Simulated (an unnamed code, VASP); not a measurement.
Si: VASP beside the unnamed code

```
Si
1.0
     2.95994   -1.76520    0.00000
     2.95994    1.76520    0.00000
    -1.65327    0.00000    7.66357
Si
4
Direct
  0.05040 0.05040 0.59960
  0.94960 0.94960 0.40040
  0.50500 0.50500 0.10000
  0.49500 0.49500 0.90000
```

Alike in both runs: task relaxation of cell and atoms; functional PBE; k mesh 6 × 6 × 2; occupations gaussian, width 0.1 eV; no spin polarisation.

```csv
,VASP,unnamed code
version,VASP 6.6.1,unnamed code
potentials or method,"VASP PAW PBE potentials, release 64 (Si)","scalar-relativistic, plane waves, PAW"
plane-wave cutoff (eV),500,420
valence electrons in the cell,16,16
```

The unnamed code gave:

* relaxed volume (Å³/atom): 20.46
* relaxed length of the cell vector where the two differ most in proportion (Å): 6.681

Problem. What did VASP give for the same quantities?

Solution. Relaxed volume (Å³/atom): 18.84; relaxed length of the cell vector where the two differ most in proportion (Å): 6.214.

The k mesh is coarse, so the values compare programs but aren't converged.

Cost of the runs:

|  | VASP | unnamed code |
| --- | --- | --- |
| wall time | not given | 33 s |
| run on | 4 cores (one MPI rank each) | 1 thread |
| processor | AMD EPYC 7R43 (Zen 3) | Intel Xeon at 2.7 GHz |
| launch command | `mpirun -np 4 vasp_std > vasp.out` | `dft run input.yaml --threads 1 --pin off --max-ram 2560MiB --backend cpu --events-out ev --progress --plain --runs-dir out` |

Each run was timed once on a host shared with other jobs, which can slow it. The unnamed code's time covers its whole relaxation, of 18 steps. The unnamed code was a development build.
